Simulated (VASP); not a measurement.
# MnSb (P6_3/mmc) in VASP: single point with PBE

Aim: the single point of MnSb with PBE.

Everything below comes from runs of VASP 6.6.1. Logs are shortened: lines on timing, memory, paths and dates and some standing lists are left out, and cuts for length are marked.

## 1. The cell of the first run

It takes space group P6_3/mmc (No. 194, hexagonal). Conventional cell: a = 4.098 Å, b = 4.098 Å, c = 5.597 Å, α = 90.00°, β = 90.00°, γ = 120.00°. Mn (site symmetry -3m) has 6 Sb at 2.75 Å and 2 Mn at 2.80 Å within 3.6 Å. Within 3.7 Å of Sb (site symmetry -6m2) lie 6 Mn at 2.75 Å and 6 Sb at 3.66 Å.

## 2. Single point, PBE, collinear spin, ferromagnetic start

INCAR

```
ALGO = Normal
EDIFF = 1E-7
ENCUT = 520
GGA = PE
ISIF = 2
ISMEAR = 0
ISPIN = 2
LASPH = T
LCHARG = F
LMAXMIX = 4
LORBIT = 11
LREAL = F
LWAVE = F
MAGMOM = 3.5 3.5 0 0
NBANDS = 30
NELM = 150
PREC = Accurate
SIGMA = 0.05
```

KPOINTS

```
k-points
0
Gamma
  12 12 8
```

POSCAR

```
MnSb
1.0
    4.0976405515      0.0000000000      0.0000000000
   -2.0488202757      3.5486608132      0.0000000000
    0.0000000000      0.0000000000      5.5970836889
Mn Sb
2 2
Direct
    0.0000000000      0.0000000000      0.0000000000
    0.0000000000      0.0000000000      0.5000000000
    0.3333333333      0.6666666667      0.2500000000
    0.6666666667      0.3333333333      0.7500000000
```

Potentials or basis: VASP PAW PBE potentials, release 64 (Mn_pv, Sb).

Command:

```sh
> cat potpaw_PBE.64/Mn_pv/POTCAR potpaw_PBE.64/Sb/POTCAR > POTCAR
> mpirun -np 1 vasp_std > vasp.out
```

OUTCAR:

```text
EDIFF = 1E-7
   ENCUT = 520
   GGA = PE
   ISIF = 2
   ISMEAR = 0
   ISPIN = 2
   LASPH = T
   LORBIT = 11
   LREAL = F
   NELM = 150
   PREC = Accurate

 ion  position               nearest neighbor table
   1  0.000  0.000  0.000-   3 2.75   4 2.75   3 2.75   4 2.75   4 2.75   3 2.75   2 2.80   2 2.80

   2  0.000  0.000  0.500-   3 2.75   4 2.75   3 2.75   4 2.75   4 2.75   3 2.75   1 2.80   1 2.80

   3  0.333  0.667  0.250-   1 2.75   2 2.75   1 2.75   2 2.75   1 2.75   2 2.75   4 3.66   4 3.66
                             4 3.66   4 3.66   4 3.66   4 3.66
   4  0.667  0.333  0.750-   1 2.75   2 2.75   1 2.75   2 2.75   1 2.75   2 2.75   3 3.66   3 3.66
                             3 3.66   3 3.66   3 3.66   3 3.66

  LATTYP: Found a hexagonal cell.
 ALAT       =     4.0976405515
 C/A-ratio  =     1.3659284211

  Lattice vectors:

 A1 = (   4.0976405515,   0.0000000000,   0.0000000000)
 A2 = (  -2.0488202757,   3.5486608132,   0.0000000000)
 A3 = (   0.0000000000,   0.0000000000,   5.5970836889)

Analysis of symmetry for initial positions (statically):
=====================================================================
 Subroutine PRICEL returns:
 Original cell was already a primitive cell.

 Routine SETGRP: Setting up the symmetry group for a
 hexagonal supercell.

 Subroutine GETGRP returns: Found 24 space group operations
 (whereof 12 operations were pure point group operations)
 out of a pool of 24 trial point group operations.

The static configuration has the point symmetry D_3d.
 The point group associated with its full space group is D_6h.

Analysis of symmetry for dynamics (positions and initial velocities):
=====================================================================
 Subroutine PRICEL returns:
 Original cell was already a primitive cell.

 Routine SETGRP: Setting up the symmetry group for a
 hexagonal supercell.

 Subroutine GETGRP returns: Found 24 space group operations
 (whereof 12 operations were pure point group operations)
 out of a pool of 24 trial point group operations.

The dynamic configuration has the point symmetry D_3d.
 The point group associated with its full space group is D_6h.

Analysis of structural, dynamic, and magnetic symmetry:
=====================================================================
 Subroutine PRICEL returns:
 Original cell was already a primitive cell.

 Routine SETGRP: Setting up the symmetry group for a
 hexagonal supercell.

 Subroutine GETGRP returns: Found 24 space group operations
 (whereof 12 operations were pure point group operations)
 out of a pool of 24 trial point group operations.

The overall configuration has the point symmetry D_3d.
 The point group associated with its full space group is D_6h.

 Subroutine INISYM returns: Found 24 space group operations
 (whereof 12 operations are pure point group operations),
 and found     1 'primitive' translations

----------------------------------------------------------------------------------------

                                     Primitive cell

  volume of cell :      81.3880

  direct lattice vectors                    reciprocal lattice vectors
     4.097640551  0.000000000  0.000000000     0.244042880  0.140898222  0.000000000
    -2.048820276  3.548660813  0.000000000     0.000000000  0.281796445  0.000000000
     0.000000000  0.000000000  5.597083689     0.000000000  0.000000000  0.178664472

  length of vectors
     4.097640551  4.097640551  5.597083689     0.281796445  0.281796445  0.178664472

  position of ions in fractional coordinates (direct lattice)
     0.000000000  0.000000000  0.000000000
     0.000000000  0.000000000  0.500000000
     0.333333333  0.666666667  0.250000000
     0.666666667  0.333333333  0.750000000

  ion indices of the primitive-cell ions
   primitive index   ion index
                 1           1
                 2           2
                 3           3
                 4           4

----------------------------------------------------------------------------------------

 KPOINTS: k-points

Automatic generation of k-mesh.
 Grid dimensions read from file:
 generate k-points for:   12   12    8

 Generating k-lattice:

  Cartesian coordinates                     Fractional coordinates (reciprocal lattice)
     0.020336907  0.011741519  0.000000000     0.083333333  0.000000000  0.000000000
     0.000000000  0.023483037  0.000000000     0.000000000  0.083333333  0.000000000
     0.000000000  0.000000000  0.022333059     0.000000000  0.000000000  0.125000000

  Length of vectors
     0.023483037  0.023483037  0.022333059

  Shift w.r.t. Gamma in fractional coordinates (k-lattice)
     0.000000000  0.000000000  0.000000000

 Subroutine IBZKPT returns following result:
 ===========================================

 Found     95 irreducible k-points:

 Following reciprocal coordinates:
            Coordinates               Weight
  0.000000  0.000000  0.000000      1.000000
  0.083333  0.000000  0.000000      6.000000
  0.166667  0.000000  0.000000      6.000000
  0.250000  0.000000  0.000000      6.000000
  0.333333 -0.000000  0.000000      6.000000
  0.416667 -0.000000  0.000000      6.000000
[... 16 lines left out ...]
  0.250000  0.000000  0.125000     12.000000
  0.333333 -0.000000  0.125000     12.000000
 [... further k-points ...]
   k-points           NKPTS =     95   k-points in BZ     NKDIM =     95   number of bands    NBANDS=     30
   number of dos      NEDOS =    301   number of ions     NIONS =      4
   total plane-waves  NPLWV =  37800
   dimension x,y,z NGX =    30 NGY =   30 NGZ =   42
   dimension x,y,z NGXF=    60 NGYF=   60 NGZF=   84
   ions per type =               2   2
   NGX,Y,Z   is equivalent  to a cutoff of  12.17, 12.17, 12.47 a.u.
   NGXF,Y,Z  is equivalent  to a cutoff of  24.34, 24.34, 24.95 a.u.
 SYSTEM =  unknown system
   PREC   = accura    normal or accurate (medium, high low for compatibility)
   ISTART =      0    job   : 0-new  1-cont  2-samecut
   ICHARG =      2    charge: 1-file 2-atom 10-const
   ISPIN  =      2    spin polarized calculation?
   LNONCOLLINEAR =      F non collinear calculations
   LSORBIT =      F    spin-orbit coupling
   LASPH  =      T    aspherical Exc in radial PAW
   ENCUT  =  520.0 eV  38.22 Ry    6.18 a.u.   7.62  7.62 10.41*2*pi/ulx,y,z
   NELM   =    150;   NELMIN=  2; NELMDL= -5     # of ELM steps
   EDIFF  = 0.1E-06   stopping-criterion for ELM
   LREAL  =      F    real-space projection
   EDIFFG = 0.1E-05   stopping-criterion for IOM
   NSW    =      0    number of steps for IOM
   IBRION =     -1    ionic relax: 0-MD 1-quasi-New 2-CG
   NFREE  =      0    steps in history (QN), initial steepest desc. (CG)
   ISIF   =      2    stress and relaxation
   ISYM   =      2    0-nonsym 1-usesym 2-fastsym
   POTIM  = 0.5000    time-step for ionic-motion
   TEBEG  =    0.0;   TEEND  =   0.0 temperature during run
   PSTRESS=    0.0 pullay stress
   NELECT =      36.0000    total number of electrons
   NUPDOWN=      -1.0000    fix difference up-down
   EMIN   =  10.00;   EMAX   =-10.00  energy-range for DOS
   EFERMI =   0.00;   METHOD = LEGACY
   ISMEAR =     0;   SIGMA  =   0.05  broadening in eV -4-tet -1-fermi 0-gaus
   EFERMI_NEDOS =   21; number of points for ismear=-14 and -15
   IALGO  =     38    algorithm
   IMIX   =      4    mixing-type and parameters
     AMIX     =   0.40;   BMIX     =  1.00
     AMIX_MAG =   1.60;   BMIX_MAG =  1.00
  volume/ion in A,a.u.               =      20.35       137.31
  Fermi-wavevector in a.u.,A,eV,Ry     =   1.247352  2.357153 21.169120  1.555886
  Thomas-Fermi vector in A             =   2.381488
   LORBIT       =     11    0 simple, 1 ext, 2 COOP (PROOUT), +10 PAW based schemes
   GGA     = PE    functional components
   LHFCALC =     F    Hartree Fock is set to
   AEXX    =    0.0000 exact exchange contribution
   IVDW    =     0    specifies the selected vdW correction
   LEPSILON=     F    determine dielectric tensor
   LRPA    =     F    only Hartree local field effects (RPA)
 spin polarized calculation
 Gauss-broadening in eV      SIGMA  =   0.05
  energy-cutoff  :      520.00
  volume of cell :       81.39
 maximum number of plane-waves:      2223
   NGX = 15   NGY = 15   NGZ = 21

 number of electron      36.0000037 magnetization       6.3976733

 Free energy of the ion-electron system (eV)
  ---------------------------------------------------
  ext. energy  EPLUGINS =         0.00000000
  ---------------------------------------------------
  free energy    TOTEN  =       -26.37183176 eV

  energy without entropy =      -26.36811673  energy(sigma->0) =      -26.36997425

 E-fermi :   8.3436     XC(G=0): -10.8827

 val. band max:        8.3426983537   @ k =   0.4167   0.1667   0.2500
 cond. band min:       8.3513913005   @ k =   0.1667   0.0833   0.3750
 fundamental gap:      0.0086929468
 Fermi energy:         8.3435760263

 spin component 1

 k-point     1 :       0.0000    0.0000    0.0000
  band No.  band energies     occupation
      1     -41.5165      1.00000
      2     -41.5165      1.00000
      3     -41.5055      1.00000
      4     -41.5055      1.00000
      5     -41.2515      1.00000
      6     -41.1379      1.00000
[... 781 lines left out ...]
     29      16.7310      0.00000
     30      17.0743      0.00000

 [... further k-points ...]

 spin component 2

 k-point     1 :       0.0000    0.0000    0.0000
  band No.  band energies     occupation
      1     -38.0472      1.00000
      2     -38.0472      1.00000
      3     -38.0340      1.00000
      4     -38.0340      1.00000
      5     -37.9872      1.00000
      6     -37.8542      1.00000
[... 781 lines left out ...]
     29      16.8874      0.00000
     30      17.5667      0.00000

 [... further k-points ...]

------------------------ aborting loop because EDIFF is reached ----------------------------------------

  FORCE on cell =-STRESS in cart. coord.  units (eV):
  Direction    XX          YY          ZZ          XY          YZ          ZX
  --------------------------------------------------------------------------------------
  -------------------------------------------------------------------------------------
  Total       -0.0289701     -0.0289701     -0.0107712     -0.0000000      0.0000000      0.0000000
  in kB       -0.5702969     -0.5702969     -0.2120381     -0.0000000      0.0000000      0.0000000
  external PRESSURE =      -0.4508773 kB  Pullay stress =       0.0000000 kB

 VOLUME and BASIS-vectors are now :
 -----------------------------------------------------------------------------
  energy-cutoff  :      520.00
  volume of cell :       81.39
      direct lattice vectors                 reciprocal lattice vectors
     4.097640551  0.000000000  0.000000000     0.244042880  0.140898222  0.000000000
    -2.048820276  3.548660813  0.000000000     0.000000000  0.281796445  0.000000000
     0.000000000  0.000000000  5.597083689     0.000000000  0.000000000  0.178664472

 POSITION                                       TOTAL-FORCE (eV/Angst)
 -----------------------------------------------------------------------------------
      0.00000      0.00000      0.00000         0.000000      0.000000      0.000000
      0.00000      0.00000      2.79854         0.000000      0.000000      0.000000
     -0.00000      2.36577      1.39927         0.000000     -0.000000     -0.000000
      2.04882      1.18289      4.19781        -0.000000      0.000000      0.000000
 -----------------------------------------------------------------------------------
    total drift:                                0.000000      0.000000      0.000000

  FREE ENERGIE OF THE ION-ELECTRON SYSTEM (eV)
  ---------------------------------------------------
  free  energy   TOTEN  =       -26.3718317637 eV

  energy  without entropy=      -26.3681167311  energy(sigma->0) =      -26.36997425

 total charge

# of ion       s       p       d       tot
------------------------------------------
    1        0.284   6.231   5.070  11.586
    2        0.284   6.231   5.070  11.586
    3        1.134   1.285   0.048   2.468
    4        1.134   1.285   0.048   2.468
--------------------------------------------------
tot          2.837  15.033  10.238  28.107

 magnetization (x)

# of ion       s       p       d       tot
------------------------------------------
    1        0.034   0.028   3.178   3.240
    2        0.034   0.028   3.178   3.240
    3        0.006  -0.135   0.006  -0.123
    4        0.006  -0.135   0.006  -0.123
--------------------------------------------------
tot          0.079  -0.215   6.369   6.233
```

Wall time 9.3 min (1 thread of Intel Xeon (Emerald Rapids), shared host); peak memory 0.45 GiB.

Results:

```
Free energy                                           : -26.3718 eV
Pressure                                              : 0.0 GPa
Net moment                                            : 6.40 μB per cell
Site moments                                          : Mn +3.24; Sb -0.12 μB
Valence electrons inside the program's atomic spheres : Mn 11.59; Sb 2.47
```

Caveat: spin-orbit coupling is left out, which moves the levels of the heavy elements; the run started ferromagnetic, and an antiferromagnetic order may lie lower in energy.
